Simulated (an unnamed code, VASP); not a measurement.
IrO2: VASP beside the unnamed code

File INCAR:

```
SYSTEM = IrO2
PREC = Accurate
ENCUT = 700
EDIFF = 1E-6
ISMEAR = 0
SIGMA = 0.15
LREAL = .FALSE.
LASPH = .TRUE.
NELM = 120
ALGO = Normal
ISIF = 2
LWAVE = .FALSE.
LCHARG = .TRUE.
GGA = PS
LELF = .TRUE.
LVHAR = .TRUE.
NBANDS = 38
GGA_COMPAT = .FALSE.
```

KPOINTS

```
regular mesh
0
G
  10 10 12
  0 0 0
```

File POSCAR:

```
IrO2
1.0
    4.4715818232      0.0000000000      0.0000000000
    0.0000000000      4.4715818232      0.0000000000
    0.0000000000      0.0000000000      3.1535743094
Ir O
2 4
Direct
    0.0000000000      0.0000000000      0.0000000000
    0.5000000000      0.5000000000      0.5000000000
    0.3087817154      0.3087817154      0.0000000000
    0.1912182846      0.8087817154      0.5000000000
    0.6912182846      0.6912182846      0.0000000000
    0.8087817154      0.1912182846      0.5000000000
```

Input for the unnamed code:

```yaml
crystal:
  lattice:
    - [4.4715818232, 0.0, 0.0]
    - [0.0, 4.4715818232, 0.0]
    - [0.0, 0.0, 3.1535743094]
  atoms:
    - { symbol: Ir, position: [0.0, 0.0, 0.0] }
    - { symbol: Ir, position: [0.5, 0.5, 0.5] }
    - { symbol: O, position: [0.3087817154, 0.3087817154, 0.0] }
    - { symbol: O, position: [0.1912182846, 0.8087817154, 0.5] }
    - { symbol: O, position: [0.6912182846, 0.6912182846, 0.0] }
    - { symbol: O, position: [0.8087817154, 0.1912182846, 0.5] }
basis:
  ecutwfc: 520.0
kpoints:
  mp_grid: { grid: [10, 10, 12] }
hamiltonian:
  xc: pbesol
  pseudopotentials: { kind: paw, paw: { folder: soft_1 } }
scf:
  occupations: { method: gaussian, width: 0.15 }
output:
  forces: true
  stress: true
  eigenvalues: true
```

Alike in both runs: task single point; functional PBEsol; k mesh 10 × 10 × 12; occupations gaussian, width 0.15 eV; no spin polarisation.

|  | VASP | unnamed code |
| --- | --- | --- |
| version | VASP 6.6.1 | unnamed code |
| potentials or method | VASP PAW PBE potentials, release 64 (Ir_sv_GW, O) | scalar-relativistic, plane waves, PAW |
| plane-wave cutoff (eV) | 700 | 520 |
| valence electrons in the cell | 58 | 58 |

VASP gave:

```
gap on the k mesh at the Fermi level (eV) : none
pressure (GPa)                            : -0.2
```

Q: What did the unnamed code give for the same quantities?

A: gap on the k mesh at the Fermi level (eV): none; pressure (GPa): 0.1.

VASP's potentials were made for PBE, not for PBEsol, and the unnamed code warns of the same on its side. A gap of «none» marks a metal or a gap that the smearing closes.

Spin-orbit coupling is off throughout.

Run times:

|  | VASP | unnamed code |
| --- | --- | --- |
| wall time | not given | 4 s |
| run on | 1 core | 4 threads |
| processor | Intel Xeon Platinum 8259CL (Skylake/Cascade Lake) | AMD EPYC 7R43 (Zen 3) |
| launch command | `mpirun -np 1 vasp_std > vasp.out` | `dft run input.yaml --threads 4 --pin off --max-ram 8192MiB --backend cpu --events-out ev --progress --plain --runs-dir out` |

Each time is that of a single run on a host shared with other jobs, which can slow it. A time includes anything else that the run computed. The unnamed code was a development build. These times show the scale of the cost.
